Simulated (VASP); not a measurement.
A run of VASP 6.6.1 is set up as follows.

INCAR

```
SYSTEM = LiBr
ALGO     = Normal         ! electronic algorithm
EDIFF    = 1E-6           ! SCF threshold, eV
ENCUT    = 750            ! plane-wave cutoff, eV
GGA      = PE             ! functional
GGA_COMPAT= .False.      
ISIF     = 2              ! what is computed and relaxed
ISMEAR   = -1             ! smearing method
LASPH    = .True.         ! aspherical terms in the spheres
LCHARG   = .False.        ! write CHGCAR
LREAL    = .False.        ! projectors in reciprocal space
LWAVE    = .False.        ! write WAVECAR
NBANDS   = 12             ! bands
NELM     = 120            ! most SCF steps
PREC     = Accurate       ! precision mode
SIGMA    = 0.05           ! smearing width, eV
```

KPOINTS

```
k-points
0
Gamma
  8 8 8
  0 0 0
```

POSCAR

```
LiBr
1.0
    0.0000000000      2.8045980100      2.8045980100
    2.8045980100      0.0000000000      2.8045980100
    2.8045980100      2.8045980100      0.0000000000
Br Li
1 1
Direct
    0.5000000000      0.5000000000      0.5000000000
    0.0000000000      0.0000000000      0.0000000000
```

Potentials or basis: VASP PAW PBE potentials, release 64 (Br, Li_sv).

Run with:

```bash
$ cat potpaw_PBE.64/Br/POTCAR potpaw_PBE.64/Li_sv/POTCAR > POTCAR
$ mpirun -np 1 vasp_std > vasp.out
```

(1) Estimate the pressure.

(2) Predict the band gap on the k mesh.

Answers

(1) -1.3 GPa.

(2) 4.70 eV.

The PBE single point behind this (2 atoms in its input) took 31 s on one MPI rank of AMD EPYC 7R13. The host was shared with other jobs.
